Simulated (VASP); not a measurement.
A run of VASP 6.6.1 is set up as follows.

File INCAR:

```
PREC = Accurate
ENCUT = 520
EDIFF = 1E-6
ISMEAR = 0
SIGMA = 0.02
LREAL = False
LASPH = True
NELM = 120
ALGO = Normal
ISIF = 2
LWAVE = False
LCHARG = False
LDIPOL = True
IDIPOL = 3
DIPOL = 0.5 0.5 0.500
GGA = PE
IVDW = 12
NBANDS = 11
GGA_COMPAT = False
NELMDL = -8
```

The input KPOINTS:

```
regular mesh
0
Gamma
  6 6 1
```

File POSCAR:

```
MgSe
1.0
    4.5250000000      0.0000000000      0.0000000000
   -2.2625000000      3.9187649521      0.0000000000
    0.0000000000      0.0000000000     28.0000000000
Mg Se
1 1
Direct
    0.3333333333      0.6666666667      0.5076607143
    0.6666666667      0.3333333333      0.4923392857
```

Potentials or basis: VASP PAW PBE potentials, release 64 (Mg, Se).

Command:

```sh
$ cat potpaw_PBE.64/Mg/POTCAR potpaw_PBE.64/Se/POTCAR > POTCAR
$ mpirun -np 1 vasp_std > vasp.out
```

Estimate the dispersion energy per atom.

-0.104 eV.

Estimate the band gap on the k mesh.

2.12 eV (least direct gap 2.54 eV).

Forces in eV/Å, atoms in the order of the input:
```
Mg   0.000  0.000 -0.525
Se   0.000  0.000  0.525
```

The PBE+D3(BJ) single point behind this (2 atoms in its input) took 88 s on one MPI rank of Intel Xeon 8481C. The host was shared, so the time is rough.
